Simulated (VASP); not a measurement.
# Si2Ni (Fm-3m) in VASP: single point with PBE

Aim: the single point of Si2Ni with PBE.

All numbers are computed with VASP 6.6.1; they aren't measurements. Logs are shortened: lines on timing, memory, paths and dates and some standing lists are left out, and cuts for length are marked.

## Step 1: The cell of the first run

It takes space group Fm-3m (No. 225, cubic). Conventional cell: a = 5.447 Å, b = 5.447 Å, c = 5.447 Å, α = 90.00°, β = 90.00°, γ = 90.00°. Si (site symmetry -43m) has 4 Ni at 2.36 Å and 6 Si at 2.72 Å within 3.1 Å. Within 3.1 Å of Ni (site symmetry m-3m) lie 8 Si at 2.36 Å.

## Step 2: Single point, PBE

The input, INCAR:

```
SYSTEM = Si2Ni
ALGO = Normal
EDIFF = 1E-6
ENCUT = 520
GGA = PE
ISIF = 2
ISMEAR = 0
ISYM = 0
LASPH = .TRUE.
LCHARG = .FALSE.
LREAL = .FALSE.
LWAVE = .FALSE.
NBANDS = 16
NELM = 80
PREC = Accurate
SIGMA = 0.1
```

The input, KPOINTS:

```
k-points
0
G
  9 9 11
  0 0 0
```

The input, POSCAR:

```
Si2Ni
1.0
    3.8514612489      0.0000000000      0.0000000000
   -1.9257306244      3.3354632832      0.0000000000
    1.9257306244      1.1118210944      3.1447049413
Si Ni
2 1
Direct
    0.5000000000      0.7500000000      0.7500000000
    0.5000000000      0.2500000000      0.2500000000
    0.0000000000      0.0000000000      0.0000000000
```

Potentials or basis: VASP PAW PBE potentials, release 64 (Si, Ni).

The run is started by

```bash
$ cat potpaw_PBE.64/Si/POTCAR potpaw_PBE.64/Ni/POTCAR > POTCAR
$ mpirun -np 1 vasp_std > vasp.out
```

OUTCAR:

```text
SYSTEM = Si2Ni
   EDIFF = 1E-6
   ENCUT = 520
   GGA = PE
   ISIF = 2
   ISMEAR = 0
   ISYM = 0
   LASPH = .TRUE.
   LREAL = .FALSE.
   NELM = 80
   PREC = Accurate

 ion  position               nearest neighbor table
   1  0.500  0.750  0.750-   3 2.36   3 2.36   3 2.36   3 2.36   2 2.72   2 2.72   2 2.72   2 2.72
                             2 2.72   2 2.72
   2  0.500  0.250  0.250-   3 2.36   3 2.36   3 2.36   3 2.36   1 2.72   1 2.72   1 2.72   1 2.72
                             1 2.72   1 2.72
   3  0.000  0.000  0.000-   1 2.36   2 2.36   2 2.36   1 2.36   2 2.36   1 2.36   1 2.36   2 2.36

IMPORTANT INFORMATION: All symmetrisations will be switched off!
NOSYMM: (Re-)initialisation of all symmetry stuff for point group C_1.

----------------------------------------------------------------------------------------

                                     Primitive cell

  volume of cell :      40.3982

  direct lattice vectors                    reciprocal lattice vectors
     3.851461249  0.000000000  0.000000000     0.259641714  0.149904213 -0.211996572
    -1.925730624  3.335463283  0.000000000     0.000000000  0.299808427 -0.105998286
     1.925730624  1.111821094  3.144704941     0.000000000  0.000000000  0.317994858

  length of vectors
     3.851461249  3.851461249  3.851461249     0.367188833  0.317994858  0.317994858

  position of ions in fractional coordinates (direct lattice)
     0.500000000  0.750000000  0.750000000
     0.500000000  0.250000000  0.250000000
     0.000000000  0.000000000  0.000000000

  ion indices of the primitive-cell ions
   primitive index   ion index
                 1           1
                 2           2
                 3           3

----------------------------------------------------------------------------------------

 KPOINTS: k-points

Automatic generation of k-mesh.
 Grid dimensions read from file:
 generate k-points for:    9    9   11

 Generating k-lattice:

  Cartesian coordinates                     Fractional coordinates (reciprocal lattice)
     0.028849079  0.016656024 -0.023555175     0.111111111  0.000000000  0.000000000
     0.000000000  0.033312047 -0.011777587     0.000000000  0.111111111  0.000000000
     0.000000000  0.000000000  0.028908623     0.000000000  0.000000000  0.090909091

  Length of vectors
     0.040798759  0.035332762  0.028908623

  Shift w.r.t. Gamma in fractional coordinates (k-lattice)
     0.000000000  0.000000000  0.000000000

 -----------------------------------------------------------------------------
|                                                                             |
|           W    W    AA    RRRRR   N    N  II  N    N   GGGG   !!!           |
|           W    W   A  A   R    R  NN   N  II  NN   N  G    G  !!!           |
|           W    W  A    A  R    R  N N  N  II  N N  N  G       !!!           |
|           W WW W  AAAAAA  RRRRR   N  N N  II  N  N N  G  GGG   !            |
|           WW  WW  A    A  R   R   N   NN  II  N   NN  G    G                |
|           W    W  A    A  R    R  N    N  II  N    N   GGGG   !!!           |
|                                                                             |
|     Your reciprocal lattice and k-lattice belong to different lattice       |
|     classes:                                                                |
|                                                                             |
|        The reciprocal lattice is body-centered cubic,                       |
|        whereas your k-lattice is base-centered monoclinic.                  |
|                                                                             |
|     Results are often still useful ...                                      |
|                                                                             |
 -----------------------------------------------------------------------------

 WARNING: IBZKPT: internal override: KBLOWUP is changed to .FALSE.
      ... skipping the blow-up phase ...

 Subroutine IBZKPT returns following result:
 ===========================================

 Found    446 irreducible k-points:

 Following reciprocal coordinates:
            Coordinates               Weight
  0.000000  0.000000  0.000000      1.000000
  0.111111  0.000000 -0.000000      2.000000
  0.222222  0.000000 -0.000000      2.000000
  0.333333 -0.000000  0.000000      2.000000
  0.444444  0.000000 -0.000000      2.000000
  0.000000  0.111111 -0.000000      2.000000
[... 16 lines left out ...]
 -0.111111  0.222222  0.000000      2.000000
  0.000000  0.333333 -0.000000      2.000000
 [... further k-points ...]
   k-points           NKPTS =    446   k-points in BZ     NKDIM =    446   number of bands    NBANDS=     16
   number of dos      NEDOS =    301   number of ions     NIONS =      3
   total plane-waves  NPLWV =  27000
   dimension x,y,z NGX =    30 NGY =   30 NGZ =   30
   dimension x,y,z NGXF=    60 NGYF=   60 NGZF=   60
   ions per type =               2   1
   NGX,Y,Z   is equivalent  to a cutoff of  12.95, 12.95, 12.95 a.u.
   NGXF,Y,Z  is equivalent  to a cutoff of  25.90, 25.90, 25.90 a.u.
 SYSTEM =  Si2Ni
   PREC   = accura    normal or accurate (medium, high low for compatibility)
   ISTART =      0    job   : 0-new  1-cont  2-samecut
   ICHARG =      2    charge: 1-file 2-atom 10-const
   ISPIN  =      1    spin polarized calculation?
   LNONCOLLINEAR =      F non collinear calculations
   LSORBIT =      F    spin-orbit coupling
   LASPH  =      T    aspherical Exc in radial PAW
   ENCUT  =  520.0 eV  38.22 Ry    6.18 a.u.   7.16  7.16  7.16*2*pi/ulx,y,z
   NELM   =     80;   NELMIN=  2; NELMDL= -5     # of ELM steps
   EDIFF  = 0.1E-05   stopping-criterion for ELM
   LREAL  =      F    real-space projection
   EDIFFG = 0.1E-04   stopping-criterion for IOM
   NSW    =      0    number of steps for IOM
   IBRION =     -1    ionic relax: 0-MD 1-quasi-New 2-CG
   NFREE  =      0    steps in history (QN), initial steepest desc. (CG)
   ISIF   =      2    stress and relaxation
   ISYM   =      0    0-nonsym 1-usesym 2-fastsym
   POTIM  = 0.5000    time-step for ionic-motion
   TEBEG  =    0.0;   TEEND  =   0.0 temperature during run
   PSTRESS=    0.0 pullay stress
   NELECT =      18.0000    total number of electrons
   NUPDOWN=      -1.0000    fix difference up-down
   EMIN   =  10.00;   EMAX   =-10.00  energy-range for DOS
   EFERMI =   0.00;   METHOD = LEGACY
   ISMEAR =     0;   SIGMA  =   0.10  broadening in eV -4-tet -1-fermi 0-gaus
   EFERMI_NEDOS =   21; number of points for ismear=-14 and -15
   IALGO  =     38    algorithm
   IMIX   =      4    mixing-type and parameters
     AMIX     =   0.40;   BMIX     =  1.00
     AMIX_MAG =   1.60;   BMIX_MAG =  1.00
  volume/ion in A,a.u.               =      13.47        90.87
  Fermi-wavevector in a.u.,A,eV,Ry     =   1.250389  2.362893 21.272336  1.563473
  Thomas-Fermi vector in A             =   2.384385
   LORBIT       =      0    0 simple, 1 ext, 2 COOP (PROOUT), +10 PAW based schemes
   GGA     = PE    functional components
   LHFCALC =     F    Hartree Fock is set to
   AEXX    =    0.0000 exact exchange contribution
   IVDW    =     0    specifies the selected vdW correction
   LEPSILON=     F    determine dielectric tensor
   LRPA    =     F    only Hartree local field effects (RPA)
 non-spin polarized calculation
 Gauss-broadening in eV      SIGMA  =   0.10
  energy-cutoff  :      520.00
  volume of cell :       40.40
 maximum number of plane-waves:      1113
 NGX is ok and might be reduce to    30

 number of electron      17.9999991 magnetization

 Free energy of the ion-electron system (eV)
  ---------------------------------------------------
  ext. energy  EPLUGINS =         0.00000000
  ---------------------------------------------------
  free energy    TOTEN  =       -17.37138806 eV

  energy without entropy =      -17.36661306  energy(sigma->0) =      -17.36900056

 E-fermi :  10.0985     XC(G=0): -11.4832

 val. band max:       10.0925255916   @ k =  -0.1111   0.3333   0.2727
 cond. band min:      10.1081251173   @ k =   0.4444   0.1111   0.0909
 fundamental gap:      0.0155995257
 Fermi energy:        10.0985034572

 k-point     1 :       0.0000    0.0000    0.0000
  band No.  band energies     occupation
      1      -3.5158      2.00000
      2       5.0644      2.00000
      3       5.0657      2.00000
      4       5.0662      2.00000
      5       6.7319      2.00000
      6       6.7334      2.00000
[... 8 lines left out ...]
     15      14.8003      0.00000
     16      14.8010      0.00000

 k-point     2 :       0.1111    0.0000   -0.0000
  band No.  band energies     occupation
      1      -3.2761      2.00000
      2       4.7014      2.00000
      3       5.0862      2.00000
      4       5.0873      2.00000
      5       6.5840      2.00000
      6       6.7773      2.00000
[... 8 lines left out ...]
     15      15.1640      0.00000
     16      15.1652      0.00000

 k-point     3 :       0.2222    0.0000   -0.0000
  band No.  band energies     occupation
      1      -2.5654      2.00000
      2       3.9694      2.00000
      3       5.1709      2.00000
      4       5.1718      2.00000
      5       6.0292      2.00000
      6       6.8899      2.00000
[... 8 lines left out ...]
     15      17.1995      0.00000
     16      17.2001      0.00000

 k-point     4 :       0.3333   -0.0000    0.0000
  band No.  band energies     occupation
      1      -1.4185      2.00000
      2       3.3240      2.00000
      3       4.6214      2.00000
      4       5.3591      2.00000
      5       5.3598      2.00000
      6       7.0208      2.00000
[... 8 lines left out ...]
     15      17.6002      0.00000
     16      20.1740      0.00000
[... 324 lines left out ...]
 k-point    22 :      -0.2222    0.2222    0.0000
  band No.  band energies     occupation
      1      -2.8021      2.00000
      2       3.6707      2.00000
      3       5.2637      2.00000
      4       5.2651      2.00000
      5       6.6544      2.00000
      6       6.6557      2.00000
[... 8 lines left out ...]
     15      15.1879      0.00000
     16      15.8203      0.00000

 k-point    23 :      -0.1111    0.2222    0.0000
  band No.  band energies     occupation
      1      -3.0381      2.00000
      2       4.2157      2.00000
      3       5.0577      2.00000
      4       5.2702      2.00000
      5       6.5653      2.00000
      6       6.7457      2.00000
[... 8 lines left out ...]
     15      15.0405      0.00000
     16      16.0019      0.00000

 k-point    24 :       0.0000    0.3333   -0.0000
  band No.  band energies     occupation
      1      -1.9330      2.00000
      2       2.2570      2.00000
      3       5.4094      2.00000
      4       5.4104      2.00000
      5       6.7078      2.00000
      6       6.7089      2.00000
[... 8 lines left out ...]
     15      16.8619      0.00000
     16      17.4698      0.00000

 [... further k-points ...]
[... 5 lines left out ...]
  --------------------------------------------------------------------------------------
  -------------------------------------------------------------------------------------
  Total       -0.0029499      0.0207475     -0.1014526     -0.0205440      0.0125498      0.0217328
  in kB       -0.1169925      0.8228386     -4.0235754     -0.8147664      0.4977223      0.8619162
  external PRESSURE =      -1.1059098 kB  Pullay stress =       0.0000000 kB

 VOLUME and BASIS-vectors are now :
 -----------------------------------------------------------------------------
  energy-cutoff  :      520.00
  volume of cell :       40.40
      direct lattice vectors                 reciprocal lattice vectors
     3.851461249  0.000000000  0.000000000     0.259641714  0.149904213 -0.211996572
    -1.925730624  3.335463283  0.000000000     0.000000000  0.299808427 -0.105998286
     1.925730624  1.111821094  3.144704941     0.000000000  0.000000000  0.317994858

 POSITION                                       TOTAL-FORCE (eV/Angst)
 -----------------------------------------------------------------------------------
      1.92573      3.33546      2.35853         0.008069      0.004660      0.001478
      1.92573      1.11182      0.78618        -0.008069     -0.004660     -0.001478
      0.00000      0.00000      0.00000        -0.000000     -0.000000     -0.000000
 -----------------------------------------------------------------------------------
    total drift:                                0.000000     -0.000000     -0.000000

  FREE ENERGIE OF THE ION-ELECTRON SYSTEM (eV)
  ---------------------------------------------------
  free  energy   TOTEN  =       -17.3713880555 eV

  energy  without entropy=      -17.3666130630  energy(sigma->0) =      -17.36900056
```

It took 3.5 min on 1 thread of Intel Xeon 8481C, shared host; peak memory 0.4 GiB.

Results:

```
Free energy            : -17.3714 eV
Pressure               : -0.1 GPa
Band gap on the k mesh : zero (bands 9 and 10 overlap by 2.14 eV)
```

Spin polarisation is off, so any magnetic state and its effect on volume and gap are missing.
